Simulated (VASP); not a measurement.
A run of VASP 6.6.1 is set up as follows.

The input INCAR:

```
PREC = Accurate
ENCUT = 520
EDIFF = 1E-6
ISMEAR = -1
SIGMA = 0.02
LREAL = False
LASPH = True
NELM = 60
ALGO = Normal
ISIF = 2
LWAVE = False
LCHARG = True
GGA = PE
LELF = True
LVHAR = True
NBANDS = 20
```

Contents of KPOINTS:

```
Automatic mesh
0
Gamma
  10 10 10
```

File POSCAR:

```
MoS2
1.0
    1.6116513780      0.9582701948      6.1939395993
   -1.5635300913      0.8749216812      6.1939395993
   -0.0481212867     -1.8331918760      6.1939395993
Mo S
1 2
Direct
   -0.0030666968      0.0034749028     -0.0004465888
    0.4187825203      0.4149573753      0.4172091260
    0.2509508432      0.2482343886      0.2499041295
```

Potentials or basis: VASP PAW PBE potentials, release 64 (Mo_sv, S).

Launch:

```bash
$ cat potpaw_PBE.64/Mo_sv/POTCAR potpaw_PBE.64/S/POTCAR > POTCAR
$ mpirun -np 1 vasp_std > vasp.out
```

(1) Predict the band gap on the k mesh.

(2) Predict the pressure.

(3) Estimate the largest force.

## Answers

(1) 0.99 eV (least direct gap 1.79 eV).

(2) 2.5 GPa.

(3) 0.095 eV/Å.

Caveat: the cell differs from its parent crystal (shear xy strain +5.2%).

The PBE single point behind this (3 atoms in its input) took 25 min of wall time on one MPI rank of Intel Xeon Platinum 8259CL (Skylake/Cascade Lake). The host was shared with other jobs, which can slow a run.
